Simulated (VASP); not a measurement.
A run of VASP 6.6.1:

The input INCAR:

```
SYSTEM = BaTiO3
ALGO = Normal ; EDIFF = 1E-7
EDIFFG = -0.003 ; ENCUT = 600
GGA = PE ; GGA_COMPAT = .False.
IBRION = 2 ; ISIF = 3
ISMEAR = 0 ; LASPH = .True.
LCHARG = .False. ; LREAL = .False.
LWAVE = .False. ; NELM = 120
NELMIN = 4 ; NSW = 50
PREC = Accurate ; SIGMA = 0.02
```

File KPOINTS:

```
k-points
0
Gamma
  8 8 8
  0 0 0
```

Contents of POSCAR:

```
BaTiO3
1.0
    4.0353251975      0.0000000000      0.0000000000
    0.0000000000      4.0353251975      0.0000000000
    0.0000000000      0.0000000000      4.0353251975
Ba Ti O
1 1 3
Direct
    0.5000000000      0.5000000000      0.5000000000
    0.0000000000      0.0000000000      0.0000000000
    0.5000000000      0.0000000000      0.0000000000
    0.0000000000      0.5000000000      0.0000000000
    0.0000000000      0.0000000000      0.5000000000
```

Potentials or basis: VASP PAW PBE potentials, release 64 (Ba_sv, Ti_sv, O).

Command:

```sh
$ cat potpaw_PBE.64/Ba_sv/POTCAR potpaw_PBE.64/Ti_sv/POTCAR potpaw_PBE.64/O/POTCAR > POTCAR
$ mpirun -np 1 vasp_std > vasp.out
```

Hardware: 1 thread of Intel Xeon 8481C, on a shared host.

**Question.** How long does it take, and how much memory?

**Answer.** Run time: 100 s on 1 thread of Intel Xeon 8481C, on a shared host, peak memory 0.24 GiB. Counts: scf iterations 34, k points 35, ion steps 3.
